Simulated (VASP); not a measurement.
Write the native input for VASP 6.6.1 that does the following.

```
Task                   : single point
Functional             : r2SCAN
Potentials or basis    : VASP PAW PBE potentials, release 64 (B, N)
Cutoff                 : 580 eV
k mesh                 : 2 × 2 × 1
Occupations            : gaussian, width 0.05 eV
Spin                   : collinear spin
Starting moments       : [0.0, 0.0, 0.0, 0.0, 0.0, 0.0, 0.0, 0.0, 0.0, 0.0, 0.0, 0.0, 0.0, 0.0, 0.0, 0.0, 0.0, 0.0, 0.51] μB
Dipole correction      : no
Further INCAR settings : ALGO = Normal; EDIFF = 1e-06; NBANDS = 58
```

B9N10, a slab with vacuum:

```
B N
1.0
     7.53000    0.00000    0.00000
    -3.76500    6.52117    0.00000
     0.00000    0.00000   11.00000
B N
9 10
Direct
  0.99926 0.99559 0.08809
  0.00231 0.32853 0.08680
  0.00041 0.66227 0.08972
  0.32525 0.99199 0.08168
  0.33479 0.33014 0.09119
  0.33658 0.66288 0.09194
  0.66902 0.99751 0.10768
  0.66997 0.33629 0.09282
  0.66643 0.66369 0.09947
  0.22253 0.10687 0.08412
  0.22393 0.44047 0.08940
  0.22320 0.77353 0.08568
  0.55580 0.10968 0.07899
  0.55631 0.44136 0.09863
  0.55567 0.77270 0.10061
  0.89270 0.10800 0.08723
  0.89085 0.44099 0.08797
  0.88971 0.77324 0.09403
  0.60743 0.12030 0.21577
```

One way to write it, as run:

POSCAR

```
B9N10
1.0
    7.5300000000      0.0000000000      0.0000000000
   -3.7650000000      6.5211710000      0.0000000000
    0.0000000000      0.0000000000     11.0000000000
B N
9 10
Direct
   -0.0007377482     -0.0044085640      0.0880940000
    0.0023073828      0.3285345531      0.0868002727
    0.0004069836      0.6622660255      0.0897234545
    0.3252542947     -0.0080096044      0.0816780000
    0.3347858033      0.3301384061      0.0911945455
    0.3365808172      0.6628755786      0.0919440909
    0.6690247720     -0.0024869766      0.1076765455
    0.6699749867      0.3362862283      0.0928215455
    0.6664341678      0.6636898496      0.0994676364
    0.2225331181      0.1068662361      0.0841172727
    0.2239324636      0.4404739578      0.0893959091
    0.2232028808      0.7735348452      0.0856821818
    0.5557957291      0.1096822948      0.0789937273
    0.5563090265      0.4413641354      0.0986293636
    0.5556687160      0.7726957321      0.1006061818
    0.8926964661      0.1080022284      0.0872275455
    0.8908490763      0.4409905828      0.0879657273
    0.8897092228      0.7732399595      0.0940348182
    0.6074294516      1.1203013999      0.2157656364
```

INCAR.step1

```
PREC = Accurate
ENCUT = 580
ISMEAR = 0
SIGMA = 0.05
LREAL = F
LASPH = T
NELM = 200
ISPIN = 2
MAGMOM = 0 0 0 0 0 0 0 0 0 0 0 0 0 0 0 0 0 0 0.51
NBANDS = 58
GGA = PE
ALGO = Normal
EDIFF = 1E-5
LWAVE = T
LCHARG = F
GGA_COMPAT = F
NELMDL = -8
```

INCAR.step2

```
PREC = Accurate
ENCUT = 580
EDIFF = 1E-6
ISMEAR = 0
SIGMA = 0.05
LREAL = F
LASPH = T
NELM = 200
ALGO = Normal
ISIF = 2
LWAVE = F
LCHARG = F
ISPIN = 2
MAGMOM = 0 0 0 0 0 0 0 0 0 0 0 0 0 0 0 0 0 0 0.51
LORBIT = 11
METAGGA = R2SCAN
LMIXTAU = T
NBANDS = 58
ISTART = 1
GGA_COMPAT = F
```

KPOINTS

```
Automatic mesh
0
Gamma
  2 2 1
```

Potentials or basis: VASP PAW PBE potentials, release 64 (B, N).

The run is started by

```bash
$ cat potpaw_PBE.64/B/POTCAR potpaw_PBE.64/N/POTCAR > POTCAR
$ cp INCAR.step1 INCAR
$ mpirun -np 1 vasp_std > vasp.out
$ cp INCAR.step2 INCAR
$ mpirun -np 1 vasp_std > vasp.out
```

Results of the run:

```json
{
 "Largest force": "1.133 eV/Å",
 "Band gap on the k mesh": "1.62 eV (least direct gap 1.65 eV)",
 "Net moment": "1.00 μB per cell",
 "Site moments": "B +0.00, -0.00, +0.01, -0.02 (each value once); N +0.01, +0.00, +0.03, +0.61 (each value once) μB",
 "Valence electrons inside the program's atomic spheres": "B 2.15, 2.13, 2.14, 2.08, 2.12 (each value once); N 4.06, 4.05, 3.98, 4.07, 3.55 (each value once)"
}
```

Caveat: the k points lie up to 0.48 Å⁻¹ apart; the PAW data sets were made with another functional, which shifts forces and pressure a little.

Wall time 57 min on 1 thread of Intel Xeon 8259CL (shared host), peak memory 1.1 GiB.
